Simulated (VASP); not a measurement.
# NbAs (I4_1md) in VASP: notebook

The runs below take NbAs through single point, relaxation of cell and atoms, with r2SCAN, PBEsol, LDA.

Program: VASP 6.6.1. These are calculated values, not measurements. Logs are shortened: lines on timing, memory, paths and dates and some standing lists are left out, and cuts for length are marked.

## (1) The cell of the first run

The structure is tetragonal, space group I4_1md (No. 109). Conventional cell: a = 3.457 Å, b = 3.457 Å, c = 11.780 Å, α = 90.00°, β = 90.00°, γ = 90.00°. Within 3.5 Å of Nb (site symmetry 2mm) lie 6 As at 2.62 to 2.63 Å and 8 Nb at 3.41 to 3.46 Å. Within 3.5 Å of As (site symmetry 2mm) lie 6 Nb at 2.62 to 2.63 Å and 8 As at 3.41 to 3.46 Å.

## (2) Single point, r2SCAN

Contents of POSCAR:

```
NbAs
1.0
   -1.7283947546      1.7283947546      5.8898439205
    1.7283947546     -1.7283947546      5.8898439205
    1.7283947546      1.7283947546     -5.8898439205
Nb As
2 2
Direct
   -0.0008403943     -0.0008403943      0.0000000000
    0.7491596057      0.2491596057      0.5000000000
    0.4168403943      0.4168403943      0.0000000000
    0.1668403943      0.6668403943      0.5000000000
```

Contents of INCAR.step1:

```
ALGO = Normal
EDIFF = 1E-4
ENCUT = 520
GGA = PE
ISMEAR = -1
LASPH = True
LCHARG = False
LREAL = False
LWAVE = True
NBANDS = 26
NELM = 80
PREC = Accurate
SIGMA = 0.02
```

Contents of INCAR.step2:

```
ALGO = Normal
EDIFF = 1E-6
ENCUT = 520
ISIF = 2
ISMEAR = -1
ISTART = 1
LASPH = True
LCHARG = True
LELF = True
LMIXTAU = True
LREAL = False
LVHAR = True
LWAVE = False
METAGGA = R2SCAN
NBANDS = 26
NELM = 80
PREC = Accurate
SIGMA = 0.02
```

Contents of KPOINTS:

```
k-points
0
Gamma
  10 10 10
```

Potentials or basis: VASP PAW PBE potentials, release 64 (Nb_sv, As).

Command:

```sh
cat potpaw_PBE.64/Nb_sv/POTCAR potpaw_PBE.64/As/POTCAR > POTCAR
cp INCAR.step1 INCAR
mpirun -np 1 vasp_std > vasp.out
cp INCAR.step2 INCAR
mpirun -np 1 vasp_std > vasp.out
```

OUTCAR:

```text
EDIFF = 1E-6
   ENCUT = 520
   ISIF = 2
   ISMEAR = -1
   ISTART = 1
   LASPH = True
   LREAL = False
   METAGGA = R2SCAN
   NELM = 80
   PREC = Accurate

 ion  position               nearest neighbor table
   1  0.999  0.999  0.000-   4 2.62   4 2.62   3 2.63   3 2.63   3 2.63   3 2.63
   2  0.749  0.249  0.500-   3 2.62   3 2.62   4 2.63   4 2.63   4 2.63   4 2.63
   3  0.417  0.417  0.000-   2 2.62   2 2.62   1 2.63   1 2.63   1 2.63   1 2.63
   4  0.167  0.667  0.500-   1 2.62   1 2.62   2 2.63   2 2.63   2 2.63   2 2.63

  LATTYP: Found a body centered tetragonal cell.
 ALAT       =     3.4567895092
 C/A-ratio  =     3.4076960167

  Lattice vectors:

 A1 = (  -1.7283947546,   1.7283947546,   5.8898439205)
 A2 = (   1.7283947546,  -1.7283947546,   5.8898439205)
 A3 = (   1.7283947546,   1.7283947546,  -5.8898439205)

Analysis of symmetry for initial positions (statically):
=====================================================================
 Subroutine PRICEL returns:
 Original cell was already a primitive cell.

 Routine SETGRP: Setting up the symmetry group for a
 body centered tetragonal supercell.

 Subroutine GETGRP returns: Found  8 space group operations
 (whereof  4 operations were pure point group operations)
 out of a pool of 16 trial point group operations.

The static configuration has the point symmetry C_2v.
 The point group associated with its full space group is C_4v.

Analysis of symmetry for dynamics (positions and initial velocities):
=====================================================================
 Subroutine PRICEL returns:
 Original cell was already a primitive cell.

 Routine SETGRP: Setting up the symmetry group for a
 body centered tetragonal supercell.

 Subroutine GETGRP returns: Found  8 space group operations
 (whereof  4 operations were pure point group operations)
 out of a pool of 16 trial point group operations.

The dynamic configuration has the point symmetry C_2v.
 The point group associated with its full space group is C_4v.

 Subroutine INISYM returns: Found  8 space group operations
 (whereof  4 operations are pure point group operations),
 and found     1 'primitive' translations

----------------------------------------------------------------------------------------

                                     Primitive cell

  volume of cell :      70.3801

  direct lattice vectors                    reciprocal lattice vectors
    -1.728394755  1.728394755  5.889843920     0.000000000  0.289285766  0.084891893
     1.728394755 -1.728394755  5.889843920     0.289285766  0.000000000  0.084891893
     1.728394755  1.728394755 -5.889843920     0.289285766  0.289285766  0.000000000

  length of vectors
     6.376908206  6.376908206  6.376908206     0.301484473  0.301484473  0.409111853

  position of ions in fractional coordinates (direct lattice)
     0.999159606  0.999159606  0.000000000
     0.749159606  0.249159606  0.500000000
     0.416840394  0.416840394  0.000000000
     0.166840394  0.666840394  0.500000000

  ion indices of the primitive-cell ions
   primitive index   ion index
                 1           1
                 2           2
                 3           3
                 4           4

----------------------------------------------------------------------------------------

 KPOINTS: k-points

Automatic generation of k-mesh.
 Grid dimensions read from file:
 generate k-points for:   10   10   10

 Generating k-lattice:

  Cartesian coordinates                     Fractional coordinates (reciprocal lattice)
     0.000000000  0.028928577  0.008489189     0.100000000 -0.000000000  0.000000000
     0.028928577  0.000000000  0.008489189    -0.000000000  0.100000000  0.000000000
     0.028928577  0.028928577  0.000000000     0.000000000  0.000000000  0.100000000

  Length of vectors
     0.030148447  0.030148447  0.040911185

  Shift w.r.t. Gamma in fractional coordinates (k-lattice)
     0.000000000  0.000000000  0.000000000

 Subroutine IBZKPT returns following result:
 ===========================================

 Found    102 irreducible k-points:

 Following reciprocal coordinates:
            Coordinates               Weight
  0.000000  0.000000  0.000000      1.000000
  0.100000  0.000000 -0.000000      8.000000
  0.200000  0.000000 -0.000000      8.000000
  0.300000 -0.000000  0.000000      8.000000
  0.400000  0.000000  0.000000      8.000000
  0.500000 -0.000000  0.000000      4.000000
[... 16 lines left out ...]
  0.300000  0.300000  0.000000      8.000000
  0.400000  0.300000  0.000000     16.000000
 [... further k-points ...]
   k-points           NKPTS =    102   k-points in BZ     NKDIM =    102   number of bands    NBANDS=     26
   number of dos      NEDOS =    301   number of ions     NIONS =      4
   total plane-waves  NPLWV = 110592
   dimension x,y,z NGX =    48 NGY =   48 NGZ =   48
   dimension x,y,z NGXF=    96 NGYF=   96 NGZF=   96
   ions per type =               2   2
[... 36 lines left out ...]
   LORBIT       =      0    0 simple, 1 ext, 2 COOP (PROOUT), +10 PAW based schemes
   METAGGA = R2SCAN    functional components
   LHFCALC =     F    Hartree Fock is set to
   AEXX    =    0.0000 exact exchange contribution
   IVDW    =     0    specifies the selected vdW correction
   LEPSILON=     F    determine dielectric tensor
   LRPA    =     F    only Hartree local field effects (RPA)
 non-spin polarized calculation
  energy-cutoff  :      520.00
  volume of cell :       70.38
 maximum number of plane-waves:      1914
   NGX = 23   NGY = 23   NGZ = 23

 number of electron      36.0000000 magnetization

 Free energy of the ion-electron system (eV)
  ---------------------------------------------------
  ext. energy  EPLUGINS =         0.00000000
  ---------------------------------------------------
  free energy    TOTEN  =       -82.26605441 eV

  energy without entropy =      -82.26513655  energy(sigma->0) =      -82.26559548

 E-fermi :   9.4808     XC(G=0): -12.5866

 val. band max:        9.4786801102   @ k =  -0.2000   0.3000   0.2000
 cond. band min:       9.5129947774   @ k =  -0.4000   0.4000   0.4000
 fundamental gap:      0.0343146672
 Fermi energy:         9.4808217381

 k-point     1 :       0.0000    0.0000    0.0000
  band No.  band energies     occupation
      1     -47.5724      2.00000
      2     -47.5434      2.00000
      3     -23.0749      2.00000
      4     -22.9586      2.00000
      5     -22.9586      2.00000
      6     -22.8092      2.00000
[... 18 lines left out ...]
     25      13.5218      0.00000
     26      13.5218      0.00000

 k-point     2 :       0.1000    0.0000   -0.0000
  band No.  band energies     occupation
      1     -47.5706      2.00000
      2     -47.5427      2.00000
      3     -23.0679      2.00000
      4     -22.9788      2.00000
      5     -22.9567      2.00000
      6     -22.8297      2.00000
[... 18 lines left out ...]
     25      13.7081      0.00000
     26      13.9396      0.00000

 k-point     3 :       0.2000    0.0000   -0.0000
  band No.  band energies     occupation
      1     -47.5659      2.00000
      2     -47.5411      2.00000
      3     -23.0628      2.00000
      4     -23.0176      2.00000
      5     -22.9516      2.00000
      6     -22.8796      2.00000
[... 18 lines left out ...]
     25      13.9971      0.00000
     26      14.8253      0.00000

 k-point     4 :       0.3000   -0.0000    0.0000
  band No.  band energies     occupation
      1     -47.5598      2.00000
      2     -47.5393      2.00000
      3     -23.1149      2.00000
      4     -23.0086      2.00000
      5     -22.9451      2.00000
      6     -22.9332      2.00000
[... 18 lines left out ...]
     25      13.9463      0.00000
     26      15.5776      0.00000
[... 496 lines left out ...]
      1     -47.5607      2.00000
      2     -47.5374      2.00000
      3     -23.0547      2.00000
      4     -23.0314      2.00000
      5     -22.9932      2.00000
      6     -22.8781      2.00000
[... 18 lines left out ...]
     25      13.4839      0.00000
     26      14.9457      0.00000

 k-point    23 :       0.3000    0.3000    0.0000
  band No.  band energies     occupation
      1     -47.5462      2.00000
      2     -47.5363      2.00000
      3     -23.0937      2.00000
      4     -23.0916      2.00000
      5     -22.9546      2.00000
      6     -22.9271      2.00000
[... 18 lines left out ...]
     25      14.2869      0.00000
     26      14.8553      0.00000

 k-point    24 :       0.4000    0.3000    0.0000
  band No.  band energies     occupation
      1     -47.5415      2.00000
      2     -47.5347      2.00000
      3     -23.1434      2.00000
      4     -23.0839      2.00000
      5     -22.9776      2.00000
      6     -22.9295      2.00000
[... 18 lines left out ...]
     25      14.4798      0.00000
     26      14.9952      0.00000

 [... further k-points ...]

------------------------ aborting loop because EDIFF is reached ----------------------------------------

  FORCE on cell =-STRESS in cart. coord.  units (eV):
  Direction    XX          YY          ZZ          XY          YZ          ZX
  --------------------------------------------------------------------------------------
  -------------------------------------------------------------------------------------
  Total       -0.0566711     -0.0566711     -0.0549577      0.0000000      0.0000000      0.0000000
  in kB       -1.2900968     -1.2900968     -1.2510916      0.0000000      0.0000000      0.0000000
  external PRESSURE =      -1.2770951 kB  Pullay stress =       0.0000000 kB

 VOLUME and BASIS-vectors are now :
 -----------------------------------------------------------------------------
  energy-cutoff  :      520.00
  volume of cell :       70.38
      direct lattice vectors                 reciprocal lattice vectors
    -1.728394755  1.728394755  5.889843920     0.000000000  0.289285766  0.084891893
     1.728394755 -1.728394755  5.889843920     0.289285766  0.000000000  0.084891893
     1.728394755  1.728394755 -5.889843920     0.289285766  0.289285766  0.000000000

 POSITION                                       TOTAL-FORCE (eV/Angst)
 -----------------------------------------------------------------------------------
      0.00000      0.00000     11.76979         0.000000      0.000000     -0.002918
     -0.00000      1.72839      2.93502        -0.000000     -0.000000     -0.002918
      0.00000      0.00000      4.91025         0.000000      0.000000      0.002918
      1.72839      0.00000      1.96533        -0.000000     -0.000000      0.002918
 -----------------------------------------------------------------------------------
    total drift:                               -0.000000     -0.000000     -0.000290

  FREE ENERGIE OF THE ION-ELECTRON SYSTEM (eV)
  ---------------------------------------------------
  free  energy   TOTEN  =       -82.2660544123 eV

  energy  without entropy=      -82.2651365532  energy(sigma->0) =      -82.26559548
```

Wall time 26 min (1 thread of Intel Xeon Platinum 8375C at 2.90GHz (Ice Lake), shared host); peak memory 0.46 GiB.

What came out:

* Free energy: -82.2661 eV
* Pressure: -0.1 GPa
* Band gap on the k mesh: zero (bands 18 and 19 overlap by 0.03 eV)

Forces on the atoms (eV/Å):
```
Nb   0.000  0.000 -0.003
Nb   0.000  0.000 -0.003
As   0.000  0.000  0.003
As   0.000  0.000  0.003
```

Caveat: the PAW data sets were made with another functional, which shifts forces and pressure a little.

## (3) Relaxation of cell and atoms, PBEsol

This run uses another cell than the first one, of 17.73 Å³/atom.

Contents of INCAR:

```
PREC = Accurate ; ENCUT = 600
EDIFF = 1E-6 ; ISMEAR = -1
SIGMA = 0.02 ; LREAL = F
LASPH = T ; NELM = 60
ALGO = Normal ; ISIF = 3
LWAVE = F ; LCHARG = F
GGA = PS ; IBRION = 2
NSW = 80 ; EDIFFG = -0.005
```

Contents of KPOINTS:

```
regular mesh
0
Gamma
  10 10 10
```

Contents of POSCAR:

```
NbAs
1.0
   -1.7362734856      1.7362734856      5.8797264817
    1.7362734856     -1.7362734856      5.8797264817
    1.7362734856      1.7362734856     -5.8797264817
Nb As
2 2
Direct
   -0.0010689457     -0.0010689457      0.0000000000
    0.7489310543      0.2489310543      0.5000000000
    0.4170689457      0.4170689457      0.0000000000
    0.1670689457      0.6670689457      0.5000000000
```

Potentials or basis: VASP PAW PBE potentials, release 64 (Nb_sv, As).

Command:

```sh
cat potpaw_PBE.64/Nb_sv/POTCAR potpaw_PBE.64/As/POTCAR > POTCAR
mpirun -np 1 vasp_std > vasp.out
```

Wall time 56 min (1 thread of Intel Xeon Platinum 8259CL at 2.50GHz (Skylake/Cascade Lake), shared host); peak memory 0.53 GiB.

It converged, with:

* Free energy: -35.1192 eV
* Relaxed volume: 17.16 Å³/atom
* Relaxed cell: a = 6.289 Å, b = 6.289 Å, c = 6.289 Å, α = 148.24°, β = 148.24°, γ = 45.52°
* Space group after relaxing (to 0.1 Å): I4_1md (No. 109)
* Energy gained by relaxing: 9.5 meV/atom
* Ionic steps: 7
* Pressure after relaxing: 0.0 GPa
* Band gap on the k mesh: zero (bands 18 and 19 overlap by 0.01 eV)

Step by step:
| step | energy change (eV) | largest force (eV/Å) | pressure (GPa) | volume (Å³) |
| --- | --- | --- | --- | --- |
| 1 | 0.0000 | 0.0022 | -5.32 | 70.90 |
| 2 | 0.0834 | 0.0312 | 11.10 | 65.03 |
| 3 | -0.0376 | 0.0095 | -0.11 | 68.73 |
| 4 | -0.0377 | 0.0097 | 0.01 | 68.69 |
| 5 | -0.0380 | 0.0214 | 0.01 | 68.66 |
| 6 | -0.0381 | 0.0288 | 0.02 | 68.65 |
| 7 | -0.0382 | 0.0014 | -0.02 | 68.66 |

Final structure:
```cif
data_structure
_symmetry_space_group_name_H-M 'P 1'
_symmetry_Int_Tables_number 1
_cell_length_a 6.2886
_cell_length_b 6.2886
_cell_length_c 6.2886
_cell_angle_alpha 148.245
_cell_angle_beta 148.245
_cell_angle_gamma 45.524
_cell_volume 68.66
loop_
_atom_site_label
_atom_site_type_symbol
_atom_site_fract_x
_atom_site_fract_y
_atom_site_fract_z
_atom_site_occupancy
Nb1 Nb 0.99875 0.99875 0.00000 1
Nb2 Nb 0.74875 0.24875 0.50000 1
As1 As 0.41726 0.41726 0.00000 1
As2 As 0.16725 0.66726 0.50000 1
```

Levels at points of the mesh, in eV from the Fermi level:
```
           k point  band 15  band 16  band 17  band 18  band 19  band 20  band 21  band 22
(0.00, 0.00, 0.00)    -2.10    -1.71    -1.39    -1.39     0.70     1.29     2.51     3.03
(0.50, 0.00, 0.00)    -2.29    -1.81    -1.42    -0.05     0.05     1.22     2.16     2.34
(0.50, 0.50, 0.00)    -2.81    -2.81    -0.62    -0.62     2.46     2.46     2.74     2.74
(0.50, 0.50, 0.50)    -2.58    -2.58    -0.53    -0.53     0.98     0.98     2.00     2.00
```

Caveat: the PAW data sets were made with another functional, which shifts forces and pressure a little.

## (4) Relaxation of cell and atoms, LDA

This run uses another cell than the first one, of 17.73 Å³/atom.

Contents of INCAR:

```
PREC = Accurate ; ENCUT = 600
EDIFF = 1E-6 ; ISMEAR = -1
SIGMA = 0.02 ; LREAL = F
LASPH = T ; NELM = 80
ALGO = Normal ; ISIF = 3
LWAVE = F ; LCHARG = F
GGA = CA ; IBRION = 2
NSW = 80 ; EDIFFG = -0.005
```

Contents of KPOINTS:

```
Automatic mesh
0
Gamma
  10 10 10
```

POSCAR is that of step 3.

Potentials or basis: VASP PAW LDA potentials, release 64 (Nb_sv, As).

Command:

```sh
cat potpaw_LDA.64/Nb_sv/POTCAR potpaw_LDA.64/As/POTCAR > POTCAR
mpirun -np 1 vasp_std > vasp.out
```

It took 65 min on 1 thread of Intel Xeon Platinum 8259CL at 2.50GHz (Skylake/Cascade Lake), shared host; peak memory 0.44 GiB.

It converged, with:

```yaml
Free_energy: -36.3738 eV
Relaxed_volume: 16.87 Å³/atom
Relaxed_cell: a = 6.256 Å, b = 6.256 Å, c = 6.256 Å, α = 148.27°, β = 148.27°, γ = 45.48°
Space_group_after_relaxing_to_0.1_Å: I4_1md (No. 109)
Energy_gained_by_relaxing: 22.8 meV/atom
Ionic_steps: 11
Pressure_after_relaxing: 0.0 GPa
Band_gap_on_the_k_mesh: zero (bands 18 and 19 overlap by 0.02 eV)
```

Forces in eV/Å, atoms in the order of the input:
```
Nb   0.000  0.000 -0.002
Nb   0.000  0.000 -0.002
As   0.000  0.000  0.002
As   0.000  0.000  0.002
```

The path:
| step | energy change (eV) | largest force (eV/Å) | pressure (GPa) | volume (Å³) |
| --- | --- | --- | --- | --- |
| 1 | 0.0000 | 0.0066 | -8.26 | 70.90 |
| 2 | 0.2295 | 0.0285 | 19.68 | 61.93 |
| 3 | -0.0905 | 0.0071 | -0.29 | 67.62 |
| 4 | -0.0906 | 0.0076 | -0.03 | 67.54 |
| 5 | -0.0906 | 0.0079 | 0.16 | 67.47 |
| 6 | -0.0909 | 0.0225 | -0.30 | 67.61 |
| 7 | -0.0909 | 0.0211 | -0.28 | 67.60 |
| 8 | -0.0911 | 0.0199 | 0.03 | 67.48 |
| 9 | -0.0911 | 0.0207 | 0.02 | 67.48 |
| 10 | -0.0911 | 0.0207 | 0.01 | 67.49 |
| 11 | -0.0912 | 0.0023 | 0.00 | 67.49 |

Final structure:
```cif
data_structure
_symmetry_space_group_name_H-M 'P 1'
_symmetry_Int_Tables_number 1
_cell_length_a 6.2561
_cell_length_b 6.2561
_cell_length_c 6.2561
_cell_angle_alpha 148.274
_cell_angle_beta 148.274
_cell_angle_gamma 45.480
_cell_volume 67.49
loop_
_atom_site_label
_atom_site_type_symbol
_atom_site_fract_x
_atom_site_fract_y
_atom_site_fract_z
_atom_site_occupancy
Nb1 Nb 0.99877 0.99877 0.00000 1
Nb2 Nb 0.74877 0.24877 0.50000 1
As1 As 0.41723 0.41723 0.00000 1
As2 As 0.16723 0.66723 0.50000 1
```

Levels at points of the mesh, in eV from the Fermi level:
| k point | band 15 | band 16 | band 17 | band 18 | band 19 | band 20 | band 21 | band 22 |
| --- | --- | --- | --- | --- | --- | --- | --- | --- |
| (0.00, 0.00, 0.00) | -2.13 | -1.75 | -1.40 | -1.40 | 0.72 | 1.32 | 2.56 | 3.10 |
| (0.50, 0.00, 0.00) | -2.32 | -1.80 | -1.45 | -0.05 | 0.05 | 1.24 | 2.21 | 2.38 |
| (0.50, 0.50, 0.00) | -2.82 | -2.82 | -0.59 | -0.59 | 2.51 | 2.51 | 2.80 | 2.80 |
| (0.50, 0.50, 0.50) | -2.62 | -2.62 | -0.50 | -0.50 | 1.00 | 1.00 | 2.03 | 2.03 |

## (5) Summary

| task | level | potentials or basis | cell | cutoff (eV) | gap on the mesh (eV) | pressure (GPa) | relaxed volume (Å³/atom) |
| --- | --- | --- | --- | --- | --- | --- | --- |
| single point | r2SCAN | VASP PAW PBE potentials, release 64 (Nb_sv, As) | a = 6.377 Å, angles 148.5, 148.5, 45.1°, 4 atoms, atomic positions A | 520 | none | -0.1 | - |
| relaxation of cell and atoms | PBEsol | VASP PAW PBE potentials, release 64 (Nb_sv, As) | relaxed from a = 6.372 Å, angles 148.4, 148.4, 45.3°, 4 atoms, atomic positions B | 600 | none | 0.0 | 17.16 |
| relaxation of cell and atoms | LDA | VASP PAW LDA potentials, release 64 (Nb_sv, As) | relaxed from a = 6.372 Å, angles 148.4, 148.4, 45.3°, 4 atoms, atomic positions B | 600 | none | 0.0 | 16.87 |

Alike in all rows: no spin polarisation; k mesh 10 × 10 × 10; smearing fermi-dirac 0.02 eV.

Caveats: the PAW data sets were made with another functional, which shifts forces and pressure a little (at least some runs).

Absolute energies hang on the potentials; compare differences alone.

The gap in the log of VASP goes by the Fermi energy; the results here count the filled bands.